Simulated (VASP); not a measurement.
# Y (Fd-3m) in VASP: a series of runs

Y is run at these levels: revPBE; tasks: single point.

Everything below comes from runs of VASP 6.6.1. Logs are shortened: lines on timing, memory, paths and dates and some standing lists are left out, and cuts for length are marked.

### 1 The cell of the first run

It takes space group Fd-3m (No. 227, cubic). The conventional cell has a = 7.626 Å, b = 7.626 Å, c = 7.626 Å, α = 90.00°, β = 90.00°, γ = 90.00°. Within 4.3 Å of Y (site symmetry -43m) lie 4 Y at 3.30 Å.

This isn't the form of Y at room conditions, which is hcp.

### 2 Single point, revPBE (55.44 Å³/atom)

Contents of INCAR:

```
PREC = Accurate
ENCUT = 500
EDIFF = 1E-6
ISMEAR = -1
SIGMA = 0.1
LREAL = F
LASPH = T
NELM = 120
ALGO = Normal
ISIF = 2
LWAVE = F
LCHARG = F
GGA = RE
NBANDS = 18
GGA_COMPAT = F
```

Contents of KPOINTS:

```
Automatic mesh
0
Gamma
  9 9 9
```

Contents of POSCAR:

```
Y
1.0
    0.0000000000      3.8131807767      3.8131807767
    3.8131807767      0.0000000000      3.8131807767
    3.8131807767      3.8131807767      0.0000000000
Y
2
Direct
    0.1250000000      0.1250000000      0.1250000000
    0.8750000000      0.8750000000      0.8750000000
```

Potentials or basis: VASP PAW PBE potentials, release 64 (Y_sv).

The run is started by

```sh
> cat potpaw_PBE.64/Y_sv/POTCAR > POTCAR
> mpirun -np 1 vasp_std > vasp.out
```

OUTCAR:

```text
PREC = Accurate
   ENCUT = 500
   EDIFF = 1E-6
   ISMEAR = -1
   LREAL = F
   LASPH = T
   NELM = 120
   ISIF = 2
   GGA = RE

 ion  position               nearest neighbor table
   1  0.125  0.125  0.125-   2 3.30   2 3.30   2 3.30   2 3.30
   2  0.875  0.875  0.875-   1 3.30   1 3.30   1 3.30   1 3.30

  LATTYP: Found a face centered cubic cell.
 ALAT       =     7.6263615534

  Lattice vectors:

 A1 = (   0.0000000000,   3.8131807767,   3.8131807767)
 A2 = (   3.8131807767,   0.0000000000,   3.8131807767)
 A3 = (   3.8131807767,   3.8131807767,   0.0000000000)

Analysis of symmetry for initial positions (statically):
=====================================================================
 Subroutine PRICEL returns:
 Original cell was already a primitive cell.

 Routine SETGRP: Setting up the symmetry group for a
 face centered cubic supercell.

 Subroutine GETGRP returns: Found 48 space group operations
 (whereof 12 operations were pure point group operations)
 out of a pool of 48 trial point group operations.

The static configuration has the point symmetry D_3d.
 The point group associated with its full space group is O_h .

Analysis of symmetry for dynamics (positions and initial velocities):
=====================================================================
 Subroutine PRICEL returns:
 Original cell was already a primitive cell.

 Routine SETGRP: Setting up the symmetry group for a
 face centered cubic supercell.

 Subroutine GETGRP returns: Found 48 space group operations
 (whereof 12 operations were pure point group operations)
 out of a pool of 48 trial point group operations.

The dynamic configuration has the point symmetry D_3d.
 The point group associated with its full space group is O_h .

 Subroutine INISYM returns: Found 48 space group operations
 (whereof 12 operations are pure point group operations),
 and found     1 'primitive' translations

----------------------------------------------------------------------------------------

                                     Primitive cell

  volume of cell :     110.8899

  direct lattice vectors                    reciprocal lattice vectors
     0.000000000  3.813180777  3.813180777    -0.131124127  0.131124127  0.131124127
     3.813180777  0.000000000  3.813180777     0.131124127 -0.131124127  0.131124127
     3.813180777  3.813180777  0.000000000     0.131124127  0.131124127 -0.131124127

  length of vectors
     5.392651970  5.392651970  5.392651970     0.227113650  0.227113650  0.227113650

  position of ions in fractional coordinates (direct lattice)
     0.125000000  0.125000000  0.125000000
     0.875000000  0.875000000  0.875000000

  ion indices of the primitive-cell ions
   primitive index   ion index
                 1           1
                 2           2

----------------------------------------------------------------------------------------

 KPOINTS: Automatic mesh

Automatic generation of k-mesh.
 Grid dimensions read from file:
 generate k-points for:    9    9    9

 Generating k-lattice:

  Cartesian coordinates                     Fractional coordinates (reciprocal lattice)
    -0.014569347  0.014569347  0.014569347     0.111111111  0.000000000  0.000000000
     0.014569347 -0.014569347  0.014569347     0.000000000  0.111111111  0.000000000
     0.014569347  0.014569347 -0.014569347     0.000000000  0.000000000  0.111111111

  Length of vectors
     0.025234850  0.025234850  0.025234850

  Shift w.r.t. Gamma in fractional coordinates (k-lattice)
     0.000000000  0.000000000  0.000000000

 Subroutine IBZKPT returns following result:
 ===========================================

 Found     35 irreducible k-points:

 Following reciprocal coordinates:
            Coordinates               Weight
  0.000000  0.000000  0.000000      1.000000
  0.111111  0.000000  0.000000      8.000000
  0.222222  0.000000  0.000000      8.000000
  0.333333  0.000000  0.000000      8.000000
  0.444444  0.000000  0.000000      8.000000
  0.111111  0.111111  0.000000      6.000000
[... 16 lines left out ...]
 -0.333333  0.333333  0.000000     12.000000
  0.444444  0.444444  0.000000      6.000000
 [... further k-points ...]
   k-points           NKPTS =     35   k-points in BZ     NKDIM =     35   number of bands    NBANDS=     18
   number of dos      NEDOS =    301   number of ions     NIONS =      2
   total plane-waves  NPLWV =  64000
   dimension x,y,z NGX =    40 NGY =   40 NGZ =   40
   dimension x,y,z NGXF=    80 NGYF=   80 NGZF=   80
   ions per type =               2
   NGX,Y,Z   is equivalent  to a cutoff of  12.33, 12.33, 12.33 a.u.
   NGXF,Y,Z  is equivalent  to a cutoff of  24.66, 24.66, 24.66 a.u.
 SYSTEM =  unknown system
   PREC   = accura    normal or accurate (medium, high low for compatibility)
   ISTART =      0    job   : 0-new  1-cont  2-samecut
   ICHARG =      2    charge: 1-file 2-atom 10-const
   ISPIN  =      1    spin polarized calculation?
   LNONCOLLINEAR =      F non collinear calculations
   LSORBIT =      F    spin-orbit coupling
   LASPH  =      T    aspherical Exc in radial PAW
   ENCUT  =  500.0 eV  36.75 Ry    6.06 a.u.   9.83  9.83  9.83*2*pi/ulx,y,z
   NELM   =    120;   NELMIN=  2; NELMDL= -5     # of ELM steps
   EDIFF  = 0.1E-05   stopping-criterion for ELM
   LREAL  =      F    real-space projection
   EDIFFG = 0.1E-04   stopping-criterion for IOM
   NSW    =      0    number of steps for IOM
   IBRION =     -1    ionic relax: 0-MD 1-quasi-New 2-CG
   NFREE  =      0    steps in history (QN), initial steepest desc. (CG)
   ISIF   =      2    stress and relaxation
   ISYM   =      2    0-nonsym 1-usesym 2-fastsym
   POTIM  = 0.5000    time-step for ionic-motion
   TEBEG  =    0.0;   TEEND  =   0.0 temperature during run
   PSTRESS=    0.0 pullay stress
   NELECT =      22.0000    total number of electrons
   NUPDOWN=      -1.0000    fix difference up-down
   EMIN   =  10.00;   EMAX   =-10.00  energy-range for DOS
   EFERMI =   0.00;   METHOD = LEGACY
   ISMEAR =    -1;   SIGMA  =   0.10  broadening in eV -4-tet -1-fermi 0-gaus
   EFERMI_NEDOS =   21; number of points for ismear=-14 and -15
   IALGO  =     38    algorithm
   IMIX   =      4    mixing-type and parameters
     AMIX     =   0.40;   BMIX     =  1.00
     AMIX_MAG =   1.60;   BMIX_MAG =  1.00
  volume/ion in A,a.u.               =      55.44       374.16
  Fermi-wavevector in a.u.,A,eV,Ry     =   0.954813  1.804335 12.403995  0.911668
  Thomas-Fermi vector in A             =   2.083594
   LORBIT       =      0    0 simple, 1 ext, 2 COOP (PROOUT), +10 PAW based schemes
   GGA     = RE    functional components
   LHFCALC =     F    Hartree Fock is set to
   AEXX    =    0.0000 exact exchange contribution
   IVDW    =     0    specifies the selected vdW correction
   LEPSILON=     F    determine dielectric tensor
   LRPA    =     F    only Hartree local field effects (RPA)
 non-spin polarized calculation
  energy-cutoff  :      500.00
  volume of cell :      110.89
 maximum number of plane-waves:      2838
   NGX = 19   NGY = 19   NGZ = 19

 number of electron      22.0000001 magnetization

 Free energy of the ion-electron system (eV)
  ---------------------------------------------------
  ext. energy  EPLUGINS =         0.00000000
  ---------------------------------------------------
  free energy    TOTEN  =        -8.45385645 eV

  energy without entropy =       -8.23883302  energy(sigma->0) =       -8.34634473

 E-fermi :   0.5924     XC(G=0):  -7.3288

 val. band max:        0.5868170962   @ k =  -0.2222   0.1111   0.0000
 cond. band min:       0.5965172665   @ k =   0.4444   0.1111   0.0000
 fundamental gap:      0.0097001703
 Fermi energy:         0.5923874634

 k-point     1 :       0.0000    0.0000    0.0000
  band No.  band energies     occupation
      1     -43.0380      2.00000
      2     -42.9265      2.00000
      3     -23.1099      2.00000
      4     -23.1099      2.00000
      5     -23.1099      2.00000
      6     -22.8005      2.00000
[... 10 lines left out ...]
     17       2.2087      0.00000
     18       4.5204      0.00000

 k-point     2 :       0.1111    0.0000    0.0000
  band No.  band energies     occupation
      1     -43.0355      2.00000
      2     -42.9290      2.00000
      3     -23.1140      2.00000
      4     -23.1140      2.00000
      5     -23.1088      2.00000
      6     -22.8023      2.00000
[... 10 lines left out ...]
     17       2.2013      0.00000
     18       4.4940      0.00000

 k-point     3 :       0.2222    0.0000    0.0000
  band No.  band energies     occupation
      1     -43.0286      2.00000
      2     -42.9359      2.00000
      3     -23.1239      2.00000
      4     -23.1239      2.00000
      5     -23.1059      2.00000
      6     -22.8069      2.00000
[... 10 lines left out ...]
     17       2.2503      0.00000
     18       4.3987      0.00000

 k-point     4 :       0.3333    0.0000    0.0000
  band No.  band energies     occupation
      1     -43.0192      2.00000
      2     -42.9454      2.00000
      3     -23.1345      2.00000
      4     -23.1345      2.00000
      5     -23.1028      2.00000
      6     -22.8119      2.00000
[... 10 lines left out ...]
     17       2.4743      0.00000
     18       4.2011      0.00000

 k-point     5 :       0.4444    0.0000    0.0000
  band No.  band energies     occupation
      1     -43.0114      2.00000
      2     -42.9532      2.00000
      3     -23.1410      2.00000
      4     -23.1410      2.00000
      5     -23.1008      2.00000
      6     -22.8151      2.00000
[... 10 lines left out ...]
     17       2.7615      0.00000
     18       3.9738      0.00000

 k-point     6 :       0.1111    0.1111    0.0000
  band No.  band energies     occupation
      1     -43.0346      2.00000
      2     -42.9298      2.00000
      3     -23.1188      2.00000
      4     -23.1188      2.00000
      5     -23.1010      2.00000
      6     -22.8104      2.00000
[... 10 lines left out ...]
     17       2.2157      0.00000
     18       4.3641      0.00000

 k-point     7 :       0.2222    0.1111    0.0000
  band No.  band energies     occupation
      1     -43.0291      2.00000
      2     -42.9354      2.00000
      3     -23.1289      2.00000
      4     -23.1287      2.00000
      5     -23.0927      2.00000
      6     -22.8198      2.00000
[... 10 lines left out ...]
     17       2.2672      0.00000
     18       4.1876      0.00000

 k-point     8 :       0.3333    0.1111    0.0000
  band No.  band energies     occupation
      1     -43.0202      2.00000
      2     -42.9444      2.00000
      3     -23.1411      2.00000
      4     -23.1393      2.00000
      5     -23.0851      2.00000
      6     -22.8288      2.00000
[... 10 lines left out ...]
     17       2.4879      0.00000
     18       3.9655      0.00000
[... 229 lines left out ...]
     17       2.6051      0.00000
     18       3.5718      0.00000

 k-point    20 :       0.3333    0.3333    0.0000
  band No.  band energies     occupation
      1     -43.0102      2.00000
      2     -42.9545      2.00000
      3     -23.1600      2.00000
      4     -23.1600      2.00000
      5     -23.0353      2.00000
      6     -22.8812      2.00000
[... 10 lines left out ...]
     17       2.5178      0.00000
     18       3.3377      0.00000

 k-point    21 :       0.4444    0.3333    0.0000
  band No.  band energies     occupation
      1     -43.0009      2.00000
      2     -42.9638      2.00000
      3     -23.1695      2.00000
      4     -23.1660      2.00000
      5     -23.0129      2.00000
      6     -22.9042      2.00000
[... 10 lines left out ...]
     17       2.6723      0.00000
     18       3.2044      0.00000

 k-point    22 :      -0.4444    0.3333    0.0000
  band No.  band energies     occupation
      1     -42.9931      2.00000
      2     -42.9717      2.00000
      3     -23.1778      2.00000
      4     -23.1653      2.00000
      5     -22.9998      2.00000
      6     -22.9168      2.00000
[... 10 lines left out ...]
     17       2.5759      0.00000
     18       3.8077      0.00000

 k-point    23 :      -0.3333    0.3333    0.0000
  band No.  band energies     occupation
      1     -42.9963      2.00000
      2     -42.9684      2.00000
      3     -23.1796      2.00000
      4     -23.1580      2.00000
      5     -23.0168      2.00000
      6     -22.8988      2.00000
[... 10 lines left out ...]
     17       2.7005      0.00000
     18       3.3847      0.00000

 k-point    24 :       0.4444    0.4444    0.0000
  band No.  band energies     occupation
      1     -42.9921      2.00000
      2     -42.9727      2.00000
      3     -23.1725      2.00000
      4     -23.1725      2.00000
      5     -22.9859      2.00000
      6     -22.9324      2.00000
[... 10 lines left out ...]
     17       2.8811      0.00000
     18       2.8811      0.00000

 [... further k-points ...]

------------------------ aborting loop because EDIFF is reached ----------------------------------------

  FORCE on cell =-STRESS in cart. coord.  units (eV):
  Direction    XX          YY          ZZ          XY          YZ          ZX
  --------------------------------------------------------------------------------------
  -------------------------------------------------------------------------------------
  Total       -0.2907140     -0.2907140     -0.2907140      0.0000000     -0.0000000      0.0000000
  in kB       -4.2003393     -4.2003393     -4.2003393      0.0000000     -0.0000000      0.0000000
  external PRESSURE =      -4.2003393 kB  Pullay stress =       0.0000000 kB

 VOLUME and BASIS-vectors are now :
 -----------------------------------------------------------------------------
  energy-cutoff  :      500.00
  volume of cell :      110.89
      direct lattice vectors                 reciprocal lattice vectors
     0.000000000  3.813180777  3.813180777    -0.131124127  0.131124127  0.131124127
     3.813180777  0.000000000  3.813180777     0.131124127 -0.131124127  0.131124127
     3.813180777  3.813180777  0.000000000     0.131124127  0.131124127 -0.131124127

 POSITION                                       TOTAL-FORCE (eV/Angst)
 -----------------------------------------------------------------------------------
      0.95330      0.95330      0.95330        -0.000000     -0.000000     -0.000000
      6.67307      6.67307      6.67307         0.000000      0.000000      0.000000
 -----------------------------------------------------------------------------------
    total drift:                                0.000000      0.000000     -0.000000

  FREE ENERGIE OF THE ION-ELECTRON SYSTEM (eV)
  ---------------------------------------------------
  free  energy   TOTEN  =        -8.4538564458 eV

  energy  without entropy=       -8.2388330213  energy(sigma->0) =       -8.34634473
```

Run time: 54 s. Hardware: 1 thread of Intel Xeon 8481C, shared host; peak memory 0.27 GiB.

What came out:

```
Free energy            : -8.4539 eV
Pressure               : -0.4 GPa
Band gap on the k mesh : zero (bands 11 and 12 overlap by 0.89 eV)
```

Levels at points of the mesh, in eV from the Fermi level:
```
           k point  band 8  band 9  band 10  band 11  band 12  band 13  band 14  band 15
(0.00, 0.00, 0.00)  -23.39   -3.40     0.17     0.17     0.30     0.30     0.30     1.62
```

Caveat: the PAW data sets were made with another functional, which shifts forces and pressure a little.

### 3 Single point, revPBE (47.52 Å³/atom)

This run uses another cell than the first one, of 47.52 Å³/atom.

INCAR, as its differences from that of step 2:

```diff
@@ -11,4 +11,6 @@
 LWAVE = F
-LCHARG = F
+LCHARG = T
 GGA = RE
+LELF = T
+LVHAR = T
 NBANDS = 18
```

Contents of KPOINTS:

```
regular mesh
0
Gamma
  9 9 9
```

Contents of POSCAR:

```
Y
1.0
    0.0000000000      3.6221947637      3.6221947637
    3.6221947637      0.0000000000      3.6221947637
    3.6221947637      3.6221947637      0.0000000000
Y
2
Direct
    0.1250000000      0.1250000000      0.1250000000
    0.8750000000      0.8750000000      0.8750000000
```

Potentials or basis: VASP PAW PBE potentials, release 64 (Y_sv).

The run is started by

```sh
> cat potpaw_PBE.64/Y_sv/POTCAR > POTCAR
> mpirun -np 1 vasp_std > vasp.out
```

It took 66 s on 1 thread of Intel Xeon (Emerald Rapids), shared host; peak memory 0.27 GiB.

The run converged. Its results:

| Property | Result |
| --- | --- |
| Free energy | -8.4646 eV |
| Pressure | 0.2 GPa |
| Band gap on the k mesh | zero (bands 11 and 12 overlap by 0.73 eV) |

Levels at points of the mesh, in eV from the Fermi level:
| k point | band 8 | band 9 | band 10 | band 11 | band 12 | band 13 | band 14 | band 15 |
| --- | --- | --- | --- | --- | --- | --- | --- | --- |
| (0.00, 0.00, 0.00) | -23.11 | -3.56 | 0.04 | 0.04 | 0.39 | 0.39 | 0.39 | 1.84 |

Caveat: the PAW data sets were made with another functional, which shifts forces and pressure a little.

The gap in the log of VASP goes by the Fermi energy; the results here count the filled bands.